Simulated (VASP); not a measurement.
Wanted: the native input for a VASP 6.6.1 run.

```yaml
Task: single point
Functional: r2SCAN
Potentials_or_basis: VASP PAW PBE potentials, release 64 (Cs_sv, H)
Cutoff: 550 eV
k_mesh: 6 × 6 × 6
Occupations: gaussian, width 0.01 eV
Spin: no spin polarisation
Dipole_correction: no
Further_INCAR_settings: ALGO = Normal; EDIFF = 1e-06; NBANDS = 12
```

CsH:

```xyz
2
Lattice="3.7420 0.0000 0.0000 0.0000 3.7420 0.0000 0.0000 0.0000 3.8120" Properties=species:S:1:pos:R:3 pbc="T T T"
Cs    0.0000    0.0000    0.0000
H     1.8710    1.8710    1.9060
```

This cell differs from its parent crystal: film at in-plane strain -0.02.

The input as run:

POSCAR

```
CsH
1.0
    3.7420403692      0.0000000000      0.0000000000
    0.0000000000      3.7420403692      0.0000000000
    0.0000000000      0.0000000000      3.8120480053
Cs H
1 1
Direct
    0.0000000000      0.0000000000      0.0000000000
    0.5000000000      0.5000000000      0.5000000000
```

INCAR.step1

```
SYSTEM = CsH
  PREC = Accurate
  ENCUT = 550
  ISMEAR = 0
  SIGMA = 0.01
  LREAL = .FALSE.
  LASPH = .TRUE.
  NELM = 120
  NBANDS = 12
  GGA = PE
  ALGO = Normal
  EDIFF = 1E-5
  LWAVE = .TRUE.
  LCHARG = .FALSE.
  GGA_COMPAT = .FALSE.
```

INCAR.step2

```
SYSTEM = CsH
  PREC = Accurate
  ENCUT = 550
  EDIFF = 1E-6
  ISMEAR = 0
  SIGMA = 0.01
  LREAL = .FALSE.
  LASPH = .TRUE.
  NELM = 120
  ALGO = Normal
  ISIF = 2
  LWAVE = .FALSE.
  LCHARG = .FALSE.
  METAGGA = R2SCAN
  LMIXTAU = .TRUE.
  NBANDS = 12
  ISTART = 1
  GGA_COMPAT = .FALSE.
```

KPOINTS

```
regular mesh
0
G
  6 6 6
  0 0 0
```

Potentials or basis: VASP PAW PBE potentials, release 64 (Cs_sv, H).

Launch:

```console
$ cat potpaw_PBE.64/Cs_sv/POTCAR potpaw_PBE.64/H/POTCAR > POTCAR
$ cp INCAR.step1 INCAR
$ mpirun -np 1 vasp_std > vasp.out
$ cp INCAR.step2 INCAR
$ mpirun -np 1 vasp_std > vasp.out
```

Results of the run:

```yaml
Pressure: 0.7 GPa
Band_gap_on_the_k_mesh: 3.04 eV
```

Caveat: the cell differs from its parent crystal (film at in-plane strain -0.02); the PAW data sets were made with another functional, which shifts forces and pressure a little; spin-orbit coupling is left out, which moves the levels of the heavy elements.

Run time: 68 s on 1 thread of Intel Xeon 8481C (shared host), peak memory 0.18 GiB.
